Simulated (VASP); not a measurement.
# Cd (Fm-3m) in VASP: relaxation of cell and atoms with r2SCAN

Aim: the relaxation of cell and atoms of Cd with r2SCAN.

Everything below comes from runs of VASP 6.6.1. Logs are shortened: lines on timing, memory, paths and dates and some standing lists are left out, and cuts for length are marked.

### Step 1. The cell of the first run

It takes space group Fm-3m (No. 225, cubic). Conventional cell: a = 4.436 Å, b = 4.436 Å, c = 4.436 Å, α = 90.00°, β = 90.00°, γ = 90.00°. Within 4.1 Å of Cd (site symmetry m-3m) lie 12 Cd at 3.14 Å.

This isn't the form of Cd at room conditions, which is hcp.

### Step 2. Relaxation of cell and atoms, r2SCAN

Contents of POSCAR:

```
Cd
1.0
    0.0000000000      2.2181497500      2.2181497500
    2.2181497500      0.0000000000      2.2181497500
    2.2181497500      2.2181497500      0.0000000000
Cd
1
Direct
    0.0000000000      0.0000000000      0.0000000000
```

Contents of INCAR.step1:

```
PREC = Accurate ; ENCUT = 600
ISMEAR = 0 ; SIGMA = 0.1
LREAL = False ; LASPH = True
NELM = 100 ; GGA = PE
ALGO = Normal ; EDIFF = 1E-4
LWAVE = True ; LCHARG = False
```

Contents of INCAR.step2:

```
PREC = Accurate ; ENCUT = 600
EDIFF = 1E-7 ; ISMEAR = 0
SIGMA = 0.1 ; LREAL = False
LASPH = True ; NELM = 100
ALGO = Normal ; ISIF = 3
LWAVE = False ; LCHARG = False
METAGGA = R2SCAN ; LMIXTAU = True
IBRION = 2 ; NSW = 100
EDIFFG = -0.01 ; ISTART = 1
```

Contents of KPOINTS:

```
Automatic mesh
0
Gamma
  22 22 22
```

Potentials or basis: VASP PAW PBE potentials, release 64 (Cd).

Command:

```bash
$ cat potpaw_PBE.64/Cd/POTCAR > POTCAR
$ cp INCAR.step1 INCAR
$ mpirun -np 1 vasp_std > vasp.out
$ cp INCAR.step2 INCAR
$ mpirun -np 1 vasp_std > vasp.out
```

OUTCAR:

```text
PREC = Accurate
   ENCUT = 600
   EDIFF = 1E-7
   ISMEAR = 0
   LREAL = False
   LASPH = True
   NELM = 100
   ISIF = 3
   METAGGA = R2SCAN
   IBRION = 2
   NSW = 100
   EDIFFG = -0.01
   ISTART = 1

 ion  position               nearest neighbor table
   1  0.000  0.000  0.000-

  LATTYP: Found a face centered cubic cell.
 ALAT       =     4.4362995000

  Lattice vectors:

 A1 = (   0.0000000000,   2.2181497500,   2.2181497500)
 A2 = (   2.2181497500,   0.0000000000,   2.2181497500)
 A3 = (   2.2181497500,   2.2181497500,   0.0000000000)

Analysis of symmetry for initial positions (statically):
=====================================================================
 Subroutine PRICEL returns:
 Original cell was already a primitive cell.

 Routine SETGRP: Setting up the symmetry group for a
 face centered cubic supercell.

 Subroutine GETGRP returns: Found 48 space group operations
 (whereof 48 operations were pure point group operations)
 out of a pool of 48 trial point group operations.

The static configuration has the point symmetry O_h .

Analysis of symmetry for dynamics (positions and initial velocities):
=====================================================================
 Subroutine PRICEL returns:
 Original cell was already a primitive cell.

 Routine SETGRP: Setting up the symmetry group for a
 face centered cubic supercell.

 Subroutine GETGRP returns: Found 48 space group operations
 (whereof 48 operations were pure point group operations)
 out of a pool of 48 trial point group operations.

The dynamic configuration has the point symmetry O_h .

 Subroutine INISYM returns: Found 48 space group operations
 (whereof 48 operations are pure point group operations),
 and found     1 'primitive' translations

----------------------------------------------------------------------------------------

                                     Primitive cell

  volume of cell :      21.8274

  direct lattice vectors                    reciprocal lattice vectors
     0.000000000  2.218149750  2.218149750    -0.225413095  0.225413095  0.225413095
     2.218149750  0.000000000  2.218149750     0.225413095 -0.225413095  0.225413095
     2.218149750  2.218149750  0.000000000     0.225413095  0.225413095 -0.225413095

  length of vectors
     3.136937460  3.136937460  3.136937460     0.390426933  0.390426933  0.390426933

  position of ions in fractional coordinates (direct lattice)
     0.000000000  0.000000000  0.000000000

  ion indices of the primitive-cell ions
   primitive index   ion index
                 1           1

----------------------------------------------------------------------------------------

 KPOINTS: Automatic mesh

Automatic generation of k-mesh.
 Grid dimensions read from file:
 generate k-points for:   22   22   22

 Generating k-lattice:

  Cartesian coordinates                     Fractional coordinates (reciprocal lattice)
    -0.010246050  0.010246050  0.010246050     0.045454545  0.000000000  0.000000000
     0.010246050 -0.010246050  0.010246050     0.000000000  0.045454545  0.000000000
     0.010246050  0.010246050 -0.010246050     0.000000000  0.000000000  0.045454545

  Length of vectors
     0.017746679  0.017746679  0.017746679

  Shift w.r.t. Gamma in fractional coordinates (k-lattice)
     0.000000000  0.000000000  0.000000000

 Subroutine IBZKPT returns following result:
 ===========================================

 Found    328 irreducible k-points:

 Following reciprocal coordinates:
            Coordinates               Weight
  0.000000  0.000000  0.000000      1.000000
  0.045455  0.000000  0.000000      8.000000
  0.090909  0.000000  0.000000      8.000000
  0.136364  0.000000  0.000000      8.000000
  0.181818  0.000000  0.000000      8.000000
  0.227273  0.000000  0.000000      8.000000
[... 16 lines left out ...]
  0.500000  0.045455  0.000000     24.000000
 -0.454545  0.045455  0.000000     24.000000
 [... further k-points ...]
   k-points           NKPTS =    328   k-points in BZ     NKDIM =    328   number of bands    NBANDS=     10
   number of dos      NEDOS =    301   number of ions     NIONS =      1
   total plane-waves  NPLWV =  21952
   dimension x,y,z NGX =    28 NGY =   28 NGZ =   28
   dimension x,y,z NGXF=    56 NGYF=   56 NGZF=   56
   ions per type =               1
   NGX,Y,Z   is equivalent  to a cutoff of  14.84, 14.84, 14.84 a.u.
   NGXF,Y,Z  is equivalent  to a cutoff of  29.68, 29.68, 29.68 a.u.
 SYSTEM =  unknown system
   PREC   = accura    normal or accurate (medium, high low for compatibility)
   ISTART =      1    job   : 0-new  1-cont  2-samecut
   ICHARG =      0    charge: 1-file 2-atom 10-const
   ISPIN  =      1    spin polarized calculation?
   LNONCOLLINEAR =      F non collinear calculations
   LSORBIT =      F    spin-orbit coupling
   LASPH  =      T    aspherical Exc in radial PAW
   ENCUT  =  600.0 eV  44.10 Ry    6.64 a.u.   6.27  6.27  6.27*2*pi/ulx,y,z
   NELM   =    100;   NELMIN=  2; NELMDL=  0     # of ELM steps
   EDIFF  = 0.1E-06   stopping-criterion for ELM
   LREAL  =      F    real-space projection
   EDIFFG = -.1E-01   stopping-criterion for IOM
   NSW    =    100    number of steps for IOM
   IBRION =      2    ionic relax: 0-MD 1-quasi-New 2-CG
   NFREE  =      1    steps in history (QN), initial steepest desc. (CG)
   ISIF   =      3    stress and relaxation
   ISYM   =      2    0-nonsym 1-usesym 2-fastsym
   POTIM  = 0.5000    time-step for ionic-motion
   TEBEG  =    0.0;   TEEND  =   0.0 temperature during run
   PSTRESS=    0.0 pullay stress
   NELECT =      12.0000    total number of electrons
   NUPDOWN=      -1.0000    fix difference up-down
   EMIN   =  10.00;   EMAX   =-10.00  energy-range for DOS
   EFERMI =   0.00;   METHOD = LEGACY
   ISMEAR =     0;   SIGMA  =   0.10  broadening in eV -4-tet -1-fermi 0-gaus
   EFERMI_NEDOS =   21; number of points for ismear=-14 and -15
   IALGO  =     38    algorithm
   IMIX   =      4    mixing-type and parameters
     AMIX     =   0.40;   BMIX     =  1.00
     AMIX_MAG =   1.60;   BMIX_MAG =  1.00
  volume/ion in A,a.u.               =      21.83       147.30
  Fermi-wavevector in a.u.,A,eV,Ry     =   1.341120  2.534350 24.471486  1.798604
  Thomas-Fermi vector in A             =   2.469379
   LORBIT       =      0    0 simple, 1 ext, 2 COOP (PROOUT), +10 PAW based schemes
   METAGGA = R2SCAN    functional components
   LHFCALC =     F    Hartree Fock is set to
   AEXX    =    0.0000 exact exchange contribution
   IVDW    =     0    specifies the selected vdW correction
   LEPSILON=     F    determine dielectric tensor
   LRPA    =     F    only Hartree local field effects (RPA)
 conjugate gradient relaxation of ions
 non-spin polarized calculation
 Gauss-broadening in eV      SIGMA  =   0.10
  energy-cutoff  :      600.00
  volume of cell :       21.83
 maximum number of plane-waves:       748
 NGX is ok and might be reduce to    28

 number of electron      12.0000002 magnetization

 Free energy of the ion-electron system (eV)
  ---------------------------------------------------
  ext. energy  EPLUGINS =         0.00000000
  ---------------------------------------------------
  free energy    TOTEN  =       -20.07552933 eV

  energy without entropy =      -20.07340679  energy(sigma->0) =      -20.07446806

 E-fermi :   2.8000     XC(G=0): -11.7670

 val. band max:        2.7860146741   @ k =  -0.3636   0.3182   0.0909
 cond. band min:       2.8120185762   @ k =  -0.4091   0.4091   0.0000
 fundamental gap:      0.0260039021
 Fermi energy:         2.8000433275

 k-point     1 :       0.0000    0.0000    0.0000
  band No.  band energies     occupation
      1      -6.7847      2.00000
      2      -6.7847      2.00000
      3      -6.7847      2.00000
      4      -6.3417      2.00000
      5      -6.3224      2.00000
      6      -6.3224      2.00000
      7      17.2291      0.00000
      8      18.5109      0.00000
      9      18.5109      0.00000
     10      18.5109      0.00000

 k-point     2 :       0.0455    0.0000    0.0000
  band No.  band energies     occupation
      1      -6.7905      2.00000
      2      -6.7756      2.00000
      3      -6.7756      2.00000
      4      -6.3248      2.00000
      5      -6.3248      2.00000
      6      -6.2857      2.00000
      7      16.9809      0.00000
      8      17.8740      0.00000
      9      18.4075      0.00000
     10      18.4075      0.00000

 k-point     3 :       0.0909    0.0000    0.0000
  band No.  band energies     occupation
      1      -6.8138      2.00000
      2      -6.7506      2.00000
      3      -6.7506      2.00000
      4      -6.3298      2.00000
      5      -6.3298      2.00000
      6      -6.1106      2.00000
      7      15.6240      0.00000
      8      17.5670      0.00000
      9      18.1482      0.00000
     10      18.1482      0.00000

 k-point     4 :       0.1364    0.0000    0.0000
  band No.  band energies     occupation
      1      -6.8593      2.00000
      2      -6.7176      2.00000
      3      -6.7176      2.00000
      4      -6.3305      2.00000
      5      -6.3305      2.00000
      6      -5.8094      2.00000
      7      13.8419      0.00000
      8      17.5272      0.00000
      9      17.8189      0.00000
     10      17.8189      0.00000

 k-point     5 :       0.1818    0.0000    0.0000
  band No.  band energies     occupation
      1      -6.9228      2.00000
      2      -6.6900      2.00000
      3      -6.6900      2.00000
      4      -6.3153      2.00000
      5      -6.3153      2.00000
      6      -5.3825      2.00000
      7      12.0202      0.00000
      8      17.4752      0.00000
      9      17.4753      0.00000
     10      17.4753      0.00000

 k-point     6 :       0.2273    0.0000    0.0000
  band No.  band energies     occupation
      1      -6.9969      2.00000
      2      -6.6809      2.00000
      3      -6.6809      2.00000
      4      -6.2740      2.00000
      5      -6.2740      2.00000
      6      -4.8330      2.00000
      7      10.2276      0.00000
      8      17.1441      0.00000
      9      17.1441      0.00000
     10      17.3632      0.00000
[... 183 lines left out ...]
 k-point    21 :       0.4091    0.0455    0.0000
  band No.  band energies     occupation
      1      -7.2321      2.00000
      2      -6.7654      2.00000
      3      -6.7372      2.00000
      4      -6.0688      2.00000
      5      -5.9854      2.00000
      6      -1.7682      2.00000
      7       4.2677      0.00000
      8      15.5184      0.00000
      9      16.1362      0.00000
     10      16.4366      0.00000

 k-point    22 :       0.4545    0.0455    0.0000
  band No.  band energies     occupation
      1      -7.2685      2.00000
      2      -6.7826      2.00000
      3      -6.7561      2.00000
      4      -6.0091      2.00000
      5      -5.9489      2.00000
      6      -0.7127      2.00000
      7       2.8470      0.50633
      8      15.5577      0.00000
      9      15.8043      0.00000
     10      16.2730      0.00000

 k-point    23 :       0.5000    0.0455    0.0000
  band No.  band energies     occupation
      1      -7.2855      2.00000
      2      -6.7897      2.00000
      3      -6.7665      2.00000
      4      -5.9731      2.00000
      5      -5.9389      2.00000
      6       0.3123      2.00000
      7       1.6559      2.00000
      8      15.4712      0.00000
      9      15.6984      0.00000
     10      16.2844      0.00000

 k-point    24 :      -0.4545    0.0455    0.0000
  band No.  band energies     occupation
      1      -7.2817      2.00000
      2      -6.7862      2.00000
      3      -6.7668      2.00000
      4      -5.9646      2.00000
      5      -5.9571      2.00000
      6       0.0030      2.00000
      7       1.9987      2.00000
      8      15.2302      0.00000
      9      15.9403      0.00000
     10      16.3890      0.00000

 [... further k-points ...]

------------------------ aborting loop because EDIFF is reached ----------------------------------------

  FORCE on cell =-STRESS in cart. coord.  units (eV):
  Direction    XX          YY          ZZ          XY          YZ          ZX
  --------------------------------------------------------------------------------------
  -------------------------------------------------------------------------------------
  Total       -0.0011783     -0.0011783     -0.0011783      0.0000000     -0.0000000     -0.0000000
  in kB       -0.0864872     -0.0864872     -0.0864872      0.0000000     -0.0000000     -0.0000000
  external PRESSURE =      -0.0864872 kB  Pullay stress =       0.0000000 kB

 VOLUME and BASIS-vectors are now :
 -----------------------------------------------------------------------------
  energy-cutoff  :      600.00
  volume of cell :       21.83
      direct lattice vectors                 reciprocal lattice vectors
     0.000000000  2.218149750  2.218149750    -0.225413095  0.225413095  0.225413095
     2.218149750  0.000000000  2.218149750     0.225413095 -0.225413095  0.225413095
     2.218149750  2.218149750  0.000000000     0.225413095  0.225413095 -0.225413095

 POSITION                                       TOTAL-FORCE (eV/Angst)
 -----------------------------------------------------------------------------------
      0.00000      0.00000      0.00000         0.000000      0.000000      0.000000
 -----------------------------------------------------------------------------------
    total drift:                               -0.000000     -0.000000     -0.000000

  FREE ENERGIE OF THE ION-ELECTRON SYSTEM (eV)
  ---------------------------------------------------
  free  energy   TOTEN  =       -20.0755293279 eV

  energy  without entropy=      -20.0734067865  energy(sigma->0) =      -20.07446806

 reached required accuracy - stopping structural energy minimisation
```

Wall time 7.3 min (1 thread of AMD EPYC 7R43 (Zen 3), shared host); peak memory 0.2 GiB.

Results:

* Free energy: -20.0755 eV
* Pressure after relaxing: 0.0 GPa
* Band gap on the k mesh: zero (bands 6 and 7 overlap by 2.99 eV)

Final structure:
```
Cd
1.0
     0.00000    2.21815    2.21815
     2.21815    0.00000    2.21815
     2.21815    2.21815    0.00000
Cd
1
Direct
  0.00000 0.00000 0.00000
```

Caveat: the PAW data sets were made with another functional, which shifts forces and pressure a little.

The gap in the log of VASP goes by the Fermi energy; the results here count the filled bands.